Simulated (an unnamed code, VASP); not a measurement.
## One calculation of NiO, two programs

File INCAR:

```
SYSTEM = NiO
PREC     = Accurate       ! precision mode
ENCUT    = 520            ! plane-wave cutoff, eV
EDIFF    = 1E-6           ! SCF threshold, eV
ISMEAR   = 0              ! smearing method
SIGMA    = 0.1            ! smearing width, eV
LREAL    = .FALSE.        ! projectors in reciprocal space
LASPH    = .TRUE.         ! aspherical terms in the spheres
NELM     = 150            ! most SCF steps
ALGO     = Normal         ! electronic algorithm
ISIF     = 2              ! what is computed and relaxed
LWAVE    = .FALSE.        ! write WAVECAR
LCHARG   = .FALSE.        ! write CHGCAR
ISPIN    = 2              ! spin polarisation
MAGMOM   = 1.14 0.2       ! initial moments
LORBIT   = 11             ! projections on sites
LMAXMIX  = 4              ! l up to which the mixer works
GGA      = PS             ! functional
NBANDS   = 19             ! bands
```

KPOINTS

```
Automatic mesh
0
G
  18 18 18
  0 0 0
```

Contents of POSCAR:

```
NiO
1.0
    0.0000000000      2.0784338513      2.0784338513
    2.0784338513      0.0000000000      2.0784338513
    2.0784338513      2.0784338513      0.0000000000
Ni O
1 1
Direct
    0.0000000000      0.0000000000      0.0000000000
    0.5000000000      0.5000000000      0.5000000000
```

Input for the unnamed code:

```yaml
crystal:
  lattice:
    - [0.0, 2.0784338367, 2.0784338367]
    - [2.0784338367, 0.0, 2.0784338367]
    - [2.0784338367, 2.0784338367, 0.0]
  atoms:
    - { symbol: Ni, position: [0.0, 0.0, 0.0], spin: 1.14 }
    - { symbol: O, position: [0.5, 0.5, 0.5], spin: 0.2 }
basis:
  ecutwfc: 420
kpoints:
  mp_grid: { grid: [18, 18, 18] }
hamiltonian:
  xc: pbesol
scf:
  occupations: { method: gaussian, width: 0.1 }
output:
  forces: true
  stress: true
  eigenvalues: true
  populations: true
magnetization:
  spin_polarized: true
```

Alike in both runs: task single point; functional PBEsol; k mesh 18 × 18 × 18; occupations gaussian, width 0.1 eV; collinear spin.

|  | VASP | unnamed code |
| --- | --- | --- |
| version | VASP 6.6.1 | unnamed code |
| potentials or method | VASP PAW PBE potentials, release 64 (Ni, O) | scalar-relativistic, plane waves, PAW |
| plane-wave cutoff (eV) | 520 | 420 |
| valence electrons in the cell | 16 | 24 |

```csv
,VASP,unnamed code,unnamed code less VASP
gap on the k mesh at the Fermi level (eV),none,none,-
pressure (GPa),-5.7,-5.2,+0.47
net moment per atom (μB),0.67,0.71,+0.044
size of the moment on the site where the two differ most (μB),1.11,1.16,+0.046
```

VASP's potentials were made for PBE, not for PBEsol. Site moments also hang on the region over which each program counts them. A gap of «none» marks a metal or a gap that the smearing closes. VASP's potentials hold 16 valence electrons a cell and the unnamed code's 24, so a difference there can come from the potentials and not from the codes.

Time and hardware:

|  | unnamed code | VASP |
| --- | --- | --- |
| wall time | 16 s | not given |
| run on | 1 thread | 1 core |
| processor | Intel Xeon Platinum 8488C (Sapphire Rapids) | Intel Xeon 8481C |
| launch command | `dft run input.yaml --threads 1 --pin off --max-ram 2560MiB --backend cpu --events-out ev --progress --plain --runs-dir out` | `mpirun -np 1 vasp_std > vasp.out` |

Each time is that of a single run on a host shared with other jobs, which can slow it. A time includes anything else that the run computed. The unnamed code was a development build.
